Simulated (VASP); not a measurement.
# MnCuS2 (I-42d) in VASP: single point with r2SCAN

Aim: the single point of MnCuS2 with r2SCAN.

Everything below comes from runs of VASP 6.6.1. Logs are shortened: lines on timing, memory, paths and dates and some standing lists are left out, and cuts for length are marked.

## (1) The cell of the first run

The structure is tetragonal, space group I-42d (No. 122). The conventional cell has a = 5.288 Å, b = 5.288 Å, c = 10.356 Å, α = 90.00°, β = 90.00°, γ = 90.00°. Mn (site symmetry -4) has 4 S at 2.34 Å within 3.1 Å. Within 2.9 Å of Cu (site symmetry -4) lie 4 S at 2.21 Å. Within 2.9 Å of S (site symmetry 2) lie 2 Cu at 2.21 Å and 2 Mn at 2.34 Å.

## (2) Single point, r2SCAN

POSCAR reads:

```
MnCuS2
1.0
    0.0000000000      5.2876374300      0.0000000000
    5.2876374300      0.0000000000      0.0000000000
    2.6438182100      2.6438182100     -5.1779517100
Mn Cu S
2 2 4
Direct
    0.0000000000      0.0000000000      0.0000000000
    0.7500000000      0.2500000000      0.5000000000
    0.5000000000      0.5000000000      0.0000000000
    0.2500000000      0.7500000000      0.5000000000
    0.3750000000      0.3970000000      0.7500000000
    0.6030000000      0.1250000000      0.2500000000
    0.8750000000      0.8530000000      0.7500000000
    0.1470000000      0.6250000000      0.2500000000
```

INCAR.step1 reads:

```
SYSTEM = MnCuS2
PREC = Accurate ; ENCUT = 520
ISMEAR = -5 ; SIGMA = 0.1
LREAL = .FALSE. ; LASPH = .TRUE.
NELM = 100 ; LMAXMIX = 4
GGA = PE ; ALGO = Normal
EDIFF = 1E-4 ; LWAVE = .TRUE.
LCHARG = .FALSE.
```

INCAR.step2 reads:

```
SYSTEM = MnCuS2
PREC = Accurate ; ENCUT = 520
EDIFF = 1E-6 ; ISMEAR = -1
SIGMA = 0.1 ; LREAL = .FALSE.
LASPH = .TRUE. ; NELM = 100
ALGO = Normal ; ISIF = 2
LWAVE = .FALSE. ; LCHARG = .FALSE.
LMAXMIX = 4 ; METAGGA = R2SCAN
LMIXTAU = .TRUE. ; LORBIT = 11
ISTART = 1
```

KPOINTS reads:

```
regular mesh
0
G
  7 7 7
  0 0 0
```

Potentials or basis: VASP PAW PBE potentials, release 64 (Mn_pv, Cu, S).

On the command line:

```
$ cat potpaw_PBE.64/Mn_pv/POTCAR potpaw_PBE.64/Cu/POTCAR potpaw_PBE.64/S/POTCAR > POTCAR
$ cp INCAR.step1 INCAR
$ mpirun -np 1 vasp_std > vasp.out
$ cp INCAR.step2 INCAR
$ mpirun -np 1 vasp_std > vasp.out
```

OUTCAR:

```text
SYSTEM = MnCuS2
   PREC = Accurate
   ENCUT = 520
   EDIFF = 1E-6
   ISMEAR = -1
   LREAL = .FALSE.
   LASPH = .TRUE.
   NELM = 100
   ISIF = 2
   METAGGA = R2SCAN
   LORBIT = 11
   ISTART = 1

 ion  position               nearest neighbor table
   1  0.000  0.000  0.000-   7 2.34   8 2.34   6 2.34   5 2.34
   2  0.750  0.250  0.500-   6 2.34   5 2.34   7 2.34   8 2.34
   3  0.500  0.500  0.000-   5 2.21   8 2.21   6 2.21   7 2.21
   4  0.250  0.750  0.500-   8 2.21   5 2.21   7 2.21   6 2.21
   5  0.375  0.397  0.750-   3 2.21   4 2.21   2 2.34   1 2.34
   6  0.603  0.125  0.250-   3 2.21   4 2.21   2 2.34   1 2.34
   7  0.875  0.853  0.750-   4 2.21   3 2.21   1 2.34   2 2.34
   8  0.147  0.625  0.250-   4 2.21   3 2.21   1 2.34   2 2.34

  LATTYP: Found a body centered tetragonal cell.
 ALAT       =     5.2876374300
 C/A-ratio  =     1.9585123899

  Lattice vectors:

 A1 = (  -2.6438182100,   2.6438192200,   5.1779517100)
 A2 = (   2.6438192200,  -2.6438182100,   5.1779517100)
 A3 = (   2.6438182100,   2.6438182100,  -5.1779517100)

Analysis of symmetry for initial positions (statically):
=====================================================================
 Subroutine PRICEL returns:
 Original cell was already a primitive cell.

 Routine SETGRP: Setting up the symmetry group for a
 body centered tetragonal supercell.

 Subroutine GETGRP returns: Found  8 space group operations
 (whereof  4 operations were pure point group operations)
 out of a pool of 16 trial point group operations.

The static configuration has the point symmetry S_4 .
 The point group associated with its full space group is D_2d.

Analysis of symmetry for dynamics (positions and initial velocities):
=====================================================================
 Subroutine PRICEL returns:
 Original cell was already a primitive cell.

 Routine SETGRP: Setting up the symmetry group for a
 body centered tetragonal supercell.

 Subroutine GETGRP returns: Found  8 space group operations
 (whereof  4 operations were pure point group operations)
 out of a pool of 16 trial point group operations.

The dynamic configuration has the point symmetry S_4 .
 The point group associated with its full space group is D_2d.

 Subroutine INISYM returns: Found  8 space group operations
 (whereof  4 operations are pure point group operations),
 and found     1 'primitive' translations

----------------------------------------------------------------------------------------

                                     Primitive cell

  volume of cell :     144.7709

  direct lattice vectors                    reciprocal lattice vectors
     0.000000000  5.287637430  0.000000000     0.000000000  0.189120380  0.096563261
     5.287637430  0.000000000  0.000000000     0.189120380  0.000000000  0.096563261
     2.643818210  2.643818210 -5.177951710     0.000000000  0.000000000 -0.193126560

  length of vectors
     5.287637430  5.287637430  6.386762354     0.212346372  0.212346372  0.193126560

  position of ions in fractional coordinates (direct lattice)
     0.000000000  0.000000000  0.000000000
     0.750000000  0.250000000  0.500000000
     0.500000000  0.500000000  0.000000000
     0.250000000  0.750000000  0.500000000
     0.375000000  0.397000000  0.750000000
     0.603000000  0.125000000  0.250000000
     0.875000000  0.853000000  0.750000000
     0.147000000  0.625000000  0.250000000

  ion indices of the primitive-cell ions
   primitive index   ion index
                 1           1
                 2           2
                 3           3
                 4           4
                 5           5
                 6           6
                 7           7
                 8           8

----------------------------------------------------------------------------------------

 KPOINTS: regular mesh

Automatic generation of k-mesh.
 Grid dimensions read from file:
 generate k-points for:    7    7    7

 Generating k-lattice:

  Cartesian coordinates                     Fractional coordinates (reciprocal lattice)
     0.000000000  0.027017197  0.013794752     0.142857143  0.000000000  0.000000000
     0.027017197  0.000000000  0.013794752     0.000000000  0.142857143  0.000000000
     0.000000000  0.000000000 -0.027589509     0.000000000  0.000000000  0.142857143

  Length of vectors
     0.030335196  0.030335196  0.027589509

  Shift w.r.t. Gamma in fractional coordinates (k-lattice)
     0.000000000  0.000000000  0.000000000

 Subroutine IBZKPT returns following result:
 ===========================================

 Found     40 irreducible k-points:

 Following reciprocal coordinates:
            Coordinates               Weight
  0.000000  0.000000  0.000000      1.000000
  0.142857  0.000000 -0.000000      8.000000
  0.285714  0.000000 -0.000000      8.000000
  0.428571  0.000000 -0.000000      8.000000
  0.142857  0.142857 -0.000000      8.000000
  0.285714  0.142857 -0.000000     16.000000
[... 16 lines left out ...]
  0.285714  0.285714  0.142857      8.000000
  0.428571  0.285714  0.142857     16.000000
 [... further k-points ...]
   k-points           NKPTS =     40   k-points in BZ     NKDIM =     40   number of bands    NBANDS=     43
   number of dos      NEDOS =    301   number of ions     NIONS =      8
   total plane-waves  NPLWV =  76800
   dimension x,y,z NGX =    40 NGY =   40 NGZ =   48
   dimension x,y,z NGXF=    80 NGYF=   80 NGZF=   96
   ions per type =               2   2   4
   NGX,Y,Z   is equivalent  to a cutoff of  12.58, 12.58, 12.49 a.u.
   NGXF,Y,Z  is equivalent  to a cutoff of  25.15, 25.15, 24.99 a.u.
 SYSTEM =  MnCuS2
   PREC   = accura    normal or accurate (medium, high low for compatibility)
   ISTART =      1    job   : 0-new  1-cont  2-samecut
   ICHARG =      0    charge: 1-file 2-atom 10-const
   ISPIN  =      1    spin polarized calculation?
   LNONCOLLINEAR =      F non collinear calculations
   LSORBIT =      F    spin-orbit coupling
   LASPH  =      T    aspherical Exc in radial PAW
   ENCUT  =  520.0 eV  38.22 Ry    6.18 a.u.   9.83  9.83 11.88*2*pi/ulx,y,z
   NELM   =    100;   NELMIN=  2; NELMDL=  0     # of ELM steps
   EDIFF  = 0.1E-05   stopping-criterion for ELM
   LREAL  =      F    real-space projection
   EDIFFG = 0.1E-04   stopping-criterion for IOM
   NSW    =      0    number of steps for IOM
   IBRION =     -1    ionic relax: 0-MD 1-quasi-New 2-CG
   NFREE  =      0    steps in history (QN), initial steepest desc. (CG)
   ISIF   =      2    stress and relaxation
   ISYM   =      2    0-nonsym 1-usesym 2-fastsym
   POTIM  = 0.5000    time-step for ionic-motion
   TEBEG  =    0.0;   TEEND  =   0.0 temperature during run
   PSTRESS=    0.0 pullay stress
   NELECT =      72.0000    total number of electrons
   NUPDOWN=      -1.0000    fix difference up-down
   EMIN   =  10.00;   EMAX   =-10.00  energy-range for DOS
   EFERMI =   0.00;   METHOD = LEGACY
   ISMEAR =    -1;   SIGMA  =   0.10  broadening in eV -4-tet -1-fermi 0-gaus
   EFERMI_NEDOS =   21; number of points for ismear=-14 and -15
   IALGO  =     38    algorithm
   IMIX   =      4    mixing-type and parameters
     AMIX     =   0.40;   BMIX     =  1.00
     AMIX_MAG =   1.60;   BMIX_MAG =  1.00
  volume/ion in A,a.u.               =      18.10       122.12
  Fermi-wavevector in a.u.,A,eV,Ry     =   1.297055  2.451079 22.889801  1.682353
  Thomas-Fermi vector in A             =   2.428472
   LORBIT       =     11    0 simple, 1 ext, 2 COOP (PROOUT), +10 PAW based schemes
   METAGGA = R2SCAN    functional components
   LHFCALC =     F    Hartree Fock is set to
   AEXX    =    0.0000 exact exchange contribution
   IVDW    =     0    specifies the selected vdW correction
   LEPSILON=     F    determine dielectric tensor
   LRPA    =     F    only Hartree local field effects (RPA)
 non-spin polarized calculation
  energy-cutoff  :      520.00
  volume of cell :      144.77
 maximum number of plane-waves:      3912
   NGX = 19   NGY = 19   NGZ = 23

 number of electron      72.0000003 magnetization

 Free energy of the ion-electron system (eV)
  ---------------------------------------------------
  ext. energy  EPLUGINS =         0.00000000
  ---------------------------------------------------
  free energy    TOTEN  =       -84.27908861 eV

  energy without entropy =      -84.10418575  energy(sigma->0) =      -84.19163718

 E-fermi :   4.9771     XC(G=0): -10.7983

 val. band max:        4.9709694035   @ k =   0.0000   0.0000   0.0000
 cond. band min:       4.9784851927   @ k =   0.4286   0.0000   0.1429
 fundamental gap:      0.0075157892
 Fermi energy:         4.9770962635

 k-point     1 :       0.0000    0.0000    0.0000
  band No.  band energies     occupation
      1     -44.6925      2.00000
      2     -44.6924      2.00000
      3     -44.6902      2.00000
      4     -44.6902      2.00000
      5     -44.6847      2.00000
      6     -44.6797      2.00000
[... 35 lines left out ...]
     42       7.0255      0.00000
     43       8.2966      0.00000

 k-point     2 :       0.1429    0.0000   -0.0000
  band No.  band energies     occupation
      1     -44.6925      2.00000
      2     -44.6924      2.00000
      3     -44.6904      2.00000
      4     -44.6901      2.00000
      5     -44.6844      2.00000
      6     -44.6799      2.00000
[... 1004 lines left out ...]
 k-point    24 :       0.4286    0.2857    0.1429
  band No.  band energies     occupation
      1     -44.6923      2.00000
      2     -44.6918      2.00000
      3     -44.6913      2.00000
      4     -44.6906      2.00000
      5     -44.6827      2.00000
      6     -44.6810      2.00000
[... 35 lines left out ...]
     42       6.3521      0.00000
     43      10.2508      0.00000

 [... further k-points ...]

------------------------ aborting loop because EDIFF is reached ----------------------------------------

  FORCE on cell =-STRESS in cart. coord.  units (eV):
  Direction    XX          YY          ZZ          XY          YZ          ZX
  --------------------------------------------------------------------------------------
  -------------------------------------------------------------------------------------
  Total       -7.5175540     -7.5175540     -4.9806804     -0.0000000     -0.0000005     -0.0000005
  in kB      -83.1966436    -83.1966436    -55.1211066     -0.0000000     -0.0000054     -0.0000054
  external PRESSURE =     -73.8381313 kB  Pullay stress =       0.0000000 kB

 VOLUME and BASIS-vectors are now :
 -----------------------------------------------------------------------------
  energy-cutoff  :      520.00
  volume of cell :      144.77
      direct lattice vectors                 reciprocal lattice vectors
     0.000000000  5.287637430  0.000000000     0.000000000  0.189120380  0.096563261
     5.287637430  0.000000000  0.000000000     0.189120380  0.000000000  0.096563261
     2.643818210  2.643818210 -5.177951710     0.000000000  0.000000000 -0.193126560

 POSITION                                       TOTAL-FORCE (eV/Angst)
 -----------------------------------------------------------------------------------
      0.00000      0.00000      0.00000        -0.000000      0.000000     -0.000000
      2.64382      5.28764     -2.58898        -0.000000      0.000000     -0.000000
      2.64382      2.64382      0.00000        -0.000000      0.000000     -0.000000
      5.28764      2.64382     -2.58898        -0.000000      0.000000     -0.000000
      4.08206      3.96573     -3.88346        -2.466243      0.000000     -0.000000
      1.32191      3.84940     -1.29449        -0.000000      2.466243     -0.000000
      6.49322      6.60955     -3.88346         2.466243      0.000000     -0.000000
      3.96573      1.43824     -1.29449        -0.000000     -2.466243      0.000000
 -----------------------------------------------------------------------------------
    total drift:                                0.000321      0.000321      0.000419

  FREE ENERGIE OF THE ION-ELECTRON SYSTEM (eV)
  ---------------------------------------------------
  free  energy   TOTEN  =       -84.2790886094 eV

  energy  without entropy=      -84.1041857521  energy(sigma->0) =      -84.19163718

 total charge

# of ion       s       p       d       tot
------------------------------------------
    1        0.296   6.199   5.083  11.578
    2        0.296   6.199   5.083  11.578
    3        0.441   0.499   9.205  10.145
    4        0.441   0.499   9.205  10.145
    5        1.312   2.397   0.000   3.709
    6        1.312   2.397   0.000   3.709
    7        1.312   2.397   0.000   3.709
    8        1.312   2.397   0.000   3.709
--------------------------------------------------
tot          6.721  22.983  28.577  58.281
```

Wall time 9.1 min (1 thread of Intel Xeon 6975P-C (Granite Rapids), shared host); peak memory 0.43 GiB.

What came out:

* Free energy: -84.2791 eV
* Pressure: -7.4 GPa
* Largest force: 2.466 eV/Å
* Band gap on the k mesh: zero (bands 36 and 37 overlap by 0.06 eV)
* Valence electrons inside the program's atomic spheres: Mn 11.58; Cu 10.14; S 3.71

Forces on the atoms (eV/Å):
```
Mn   0.000  0.000  0.000
Mn   0.000  0.000  0.000
Cu   0.000  0.000  0.000
Cu   0.000  0.000  0.000
S   -2.466  0.000  0.000
S    0.000  2.466  0.000
S    2.466  0.000  0.000
S    0.000 -2.466  0.000
```

Caveat: the cell stands under tension; the PAW data sets were made with another functional, which shifts forces and pressure a little; the run has no spin polarisation; semilocal functionals often make such compounds metallic where correlation or magnetic order opens a gap, which also shifts bond lengths.
